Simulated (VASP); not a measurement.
# Co: single point with LDA

The system is Co.

```
CELL_PARAMETERS angstrom
-1.32907 1.32907 1.32907
1.32907 -1.32907 1.32907
1.32907 1.32907 -1.32907
ATOMIC_POSITIONS crystal
Co 0.00000 0.00000 0.00000
```

This isn't the form of Co at room conditions, which is hcp.

* Program: VASP 6.6.1
* Task: single point
* Functional: LDA
* Potentials or basis: VASP PAW LDA potentials, release 64 (Co_sv)
* Cutoff: 690 eV
* k mesh: 18 × 18 × 18
* Occupations: fermi-dirac, width 0.05 eV
* Spin: collinear spin, ferromagnetic start
* Starting moments: [1.683] μB

| Quantity | Value |
| --- | --- |
| Pressure | 25.2 GPa |
| Net moment | 1.57 μB per cell |
| Site moments | Co +1.59 μB |
| Valence electrons inside the program's atomic spheres | Co 15.20 |

Levels at points of the mesh, in eV from the Fermi level:
Spin up:
| k point | band 7 | band 8 | band 9 | band 10 | band 11 | band 12 |
| --- | --- | --- | --- | --- | --- | --- |
| (0.00, 0.00, 0.00) | -3.14 | -3.14 | -1.53 | -1.53 | 26.72 | 26.72 |
| (0.50, 0.00, 0.00) | -1.50 | -1.29 | -0.11 | 0.04 | 8.04 | 19.66 |
| (0.50, 0.50, 0.50) | -0.28 | -0.28 | -0.28 | 10.58 | 10.58 | 10.58 |
Spin down:
| k point | band 5 | band 6 | band 7 | band 8 | band 9 | band 10 | band 11 | band 12 |
| --- | --- | --- | --- | --- | --- | --- | --- | --- |
| (0.00, 0.00, 0.00) | -9.92 | -1.78 | -1.78 | -1.78 | 0.21 | 0.21 | 26.79 | 26.79 |
| (0.50, 0.00, 0.00) | -5.28 | -3.21 | 0.12 | 0.16 | 0.49 | 1.63 | 9.03 | 19.84 |
| (0.50, 0.50, 0.50) | -4.89 | -4.89 | 1.28 | 1.28 | 1.28 | 10.89 | 10.89 | 10.89 |

It took 92 s on 1 thread of Intel(R) Xeon(R) Platinum 8259CL CPU @ 2.50GHz (Skylake/Cascade Lake), on a shared host, peak memory 0.15 GiB.

Caveat: the cell stands under pressure.
